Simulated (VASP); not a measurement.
A run of VASP 6.6.1 is set up as follows.

File INCAR:

```
  ALGO = Normal
  EDIFF = 1E-6
  ENCUT = 600
  GGA_COMPAT = F
  ISIF = 2
  ISMEAR = 0
  LASPH = T
  LCHARG = T
  LELF = T
  LREAL = F
  LVHAR = T
  LWAVE = F
  NBANDS = 35
  NELM = 120
  PREC = Accurate
  SIGMA = 0.05
```

Contents of KPOINTS:

```
k-points
0
Gamma
  6 6 6
```

Contents of POSCAR:

```
Al2O3
1.0
    2.3644468718      1.3651140379      4.2965541833
   -2.3644468718      1.3651140379      4.2965541833
    0.0000000000     -2.7302280758      4.2965541833
Al O
4 6
Direct
    0.8502487124      0.8494674299      0.8472936106
    0.6505403017      0.6497456163      0.6527043290
    0.1497512876      0.1505325701      0.1527063894
    0.3494596983      0.3502543837      0.3472956710
    0.0569533191      0.4429808914      0.7500245985
    0.7405801993      0.0704710160      0.4547225579
    0.4295595538      0.7593952022      0.0453126619
    0.9430466809      0.5570191086      0.2499754015
    0.2594198007      0.9295289840      0.5452774421
    0.5704404462      0.2406047978      0.9546873381
```

Potentials or basis: VASP PAW LDA potentials, release 64 (Al, O).

Run with:

```sh
$ cat potpaw_LDA.64/Al/POTCAR potpaw_LDA.64/O/POTCAR > POTCAR
$ mpirun -np 1 vasp_std > vasp.out
```

**Question.** What does it give for the pressure?

**Answer.** 0.7 GPa.

**Question.** What does it give for the band gap on the k mesh?

**Answer.** 6.32 eV.

**Question.** Estimate the largest force.

**Answer.** 0.794 eV/Å.

Stress tensor (GPa, compression positive):
```
-2.45  0.00  0.00
 0.00  1.35 -0.44
 0.00 -0.44  3.29
```

Caveat: the cell differs from its parent crystal (atoms displaced along several vibrational modes); the stress differs along the axes, from -2 to 3 GPa. A k mesh can miss the band edges.

Cost: the LDA single point behind this (10 atoms in its input) took 9.9 min of wall time on one MPI rank of virtual AMD Turin. The host was shared with other jobs, which can slow a run.
